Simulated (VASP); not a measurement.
The system is SiRu.

```
Ru Si
1.0
     2.89655    0.00000    0.00000
     0.00000    2.89655    0.00000
     0.00000    0.00000    2.89655
Ru Si
1 1
Direct
  0.00000 0.00000 0.00000
  0.50000 0.50000 0.50000
```

Base run:

```yaml
Program: VASP 6.6.1
Functional: PBE
Potentials_or_basis: VASP PAW PBE potentials, release 64 (Ru_pv, Si)
Cutoff: 500 eV
k_mesh: 9 × 9 × 9
Occupations: fermi-dirac, width 0.05 eV
Spin: no spin polarisation
```

Its results: band gap on the k mesh zero (band 9 reaches 14.03 eV, above the bottom of band 10 at 13.71 eV); pressure 11.8 GPa.

Question: The run is repeated on the same cell with these changes: functional from PBE to r2SCAN; cutoff from 500 eV to 550 eV. What comes out?

Answer: Band gap on the k mesh zero (band 9 reaches 14.06 eV, above the bottom of band 10 at 13.82 eV); pressure 6.4 GPa.

Caveats: the PAW data sets were made with another functional, which shifts forces and pressure a little (some runs).

Wall times with 2 atoms in the input: PBE single point, 4.4 s on one MPI rank of Intel Xeon 6975P-C (Granite Rapids); r2SCAN single point, 65 s on one MPI rank of AMD EPYC 7R43 (Zen 3). The times give a sense of scale, and aren't a controlled comparison. The hosts were shared with other jobs, which can slow a run.
